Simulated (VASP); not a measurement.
Input of a VASP 6.6.1 run:

Contents of POSCAR:

```
Pb
1.0
    0.0000000000      3.2858725824      3.2858725824
    3.2858725824      0.0000000000      3.2858725824
    3.2858725824      3.2858725824      0.0000000000
Pb
2
Direct
    0.5000000000      0.5000000000      0.5000000000
    0.7500000000      0.7500000000      0.7500000000
```

INCAR.step1

```
PREC = Accurate
ENCUT = 550
ISMEAR = 0
SIGMA = 0.1
LREAL = F
LASPH = T
NELM = 120
GGA = PE
ALGO = Normal
EDIFF = 1E-5
LWAVE = T
LCHARG = F
GGA_COMPAT = F
IBRION = 2
ISIF = 3
EDIFFG = -0.005
NELMIN = 4
NSW = 100
```

INCAR.step2

```
PREC = Accurate
ENCUT = 550
EDIFF = 1E-7
ISMEAR = 0
SIGMA = 0.1
LREAL = F
LASPH = T
NELM = 120
ALGO = Normal
ISIF = 3
LWAVE = F
LCHARG = F
METAGGA = R2SCAN
LMIXTAU = T
IBRION = 2
NSW = 90
EDIFFG = -0.04
ISTART = 1
GGA_COMPAT = F
NELMIN = 4
```

File KPOINTS:

```
regular mesh
0
Gamma
  4 4 4
```

Potentials or basis: VASP PAW PBE potentials, release 64 (Pb_d).

Launch:

```sh
$ cat potpaw_PBE.64/Pb_d/POTCAR > POTCAR
$ cp INCAR.step1 INCAR
$ mpirun -np 1 vasp_std > vasp.out
$ cp INCAR.step2 INCAR
$ mpirun -np 1 vasp_std > vasp.out
```

(1) Estimate the relaxed cell.

(2) Predict the relaxed volume.

Results:

(1) a = 4.954 Å, b = 4.954 Å, c = 4.954 Å, α = 60.00°, β = 60.00°, γ = 60.00°.

(2) 42.97 Å³/atom.

Caveat: the k points lie up to 0.39 Å⁻¹ apart in the final cell, too coarse for converged energies and pressures of a metal; the volume moved by over 15 % at a fixed basis, so the end points are rough; the PAW data sets were made with another functional, which shifts forces and pressure a little.

The r2SCAN cell relaxation behind this (2 atoms in its input) took 2.7 min of wall time on one MPI rank of Intel Xeon 8259CL. The host was shared, so the time is rough.
